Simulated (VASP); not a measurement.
Write the native input for VASP 6.6.1 that does the following.

* Task: relaxation of cell and atoms
* Functional: PBE
* Potentials or basis: VASP PAW PBE potentials, release 64 (Sr_sv, Al, O)
* Cutoff: 600 eV
* k mesh: 5 × 4 × 4
* Occupations: gaussian, width 0.2 eV
* Spin: no spin polarisation
* Dipole correction: no
* Further INCAR settings: ALGO = Normal; EDIFF = 1e-07; IBRION = 2; EDIFFG = -0.08; NSW = 36; ISIF = 3

The structure of Sr2AlO lies in POSCAR:

```
Sr2AlO
1.0
    3.7409429400      0.0000000000      0.0000000000
    0.3812418200      4.9777017900      0.0000000000
    1.3152559500      0.1804902100      4.9875449000
Sr Al O
2 1 1
Direct
    0.3459680400      0.8196377400      0.1667206300
    0.6540319600      0.1803622600      0.8332793700
    0.0000000000      0.5000000000      0.0000000000
    0.0000000000      0.5000000000      0.5000000000
```

These files were run (other wordings do the same):

INCAR

```
  ALGO = Normal
  EDIFF = 1E-7
  EDIFFG = -0.08
  ENCUT = 600
  GGA = PE
  GGA_COMPAT = False
  IBRION = 2
  ISIF = 3
  ISMEAR = 0
  LASPH = True
  LCHARG = False
  LREAL = False
  LWAVE = False
  NELM = 120
  NELMIN = 4
  NSW = 36
  PREC = Accurate
  SIGMA = 0.2
```

KPOINTS

```
k-points
0
Gamma
  5 4 4
```

Potentials or basis: VASP PAW PBE potentials, release 64 (Sr_sv, Al, O).

Run with:

```console
$ cat potpaw_PBE.64/Sr_sv/POTCAR potpaw_PBE.64/Al/POTCAR potpaw_PBE.64/O/POTCAR > POTCAR
$ mpirun -np 1 vasp_std > vasp.out
```

Results of the run:

```
Relaxed volume                         : 26.09 Å³/atom
Relaxed cell                           : a = 3.837 Å, b = 7.016 Å, c = 4.172 Å, α = 74.18°, β = 90.39°, γ = 75.68°
Space group after relaxing (to 0.05 Å) : P-1 (No. 2)
Energy gained by relaxing              : 1835.9 meV/atom
Ionic steps                            : 24
Pressure after relaxing                : 0.1 GPa
Largest force after relaxing           : 0.060 eV/Å
```

Caveat: an odd number of electrons without spin polarisation forces a metal; a magnetic or distorted state may lie lower; the relaxation stopped at a loose force limit of 0.08 eV/Å, so its end isn't a converged minimum.

Run time: 19 min on 1 thread of Intel(R) Xeon(R) Platinum 8559C (Emerald Rapids), with other jobs on the host, peak memory 0.3 GiB.
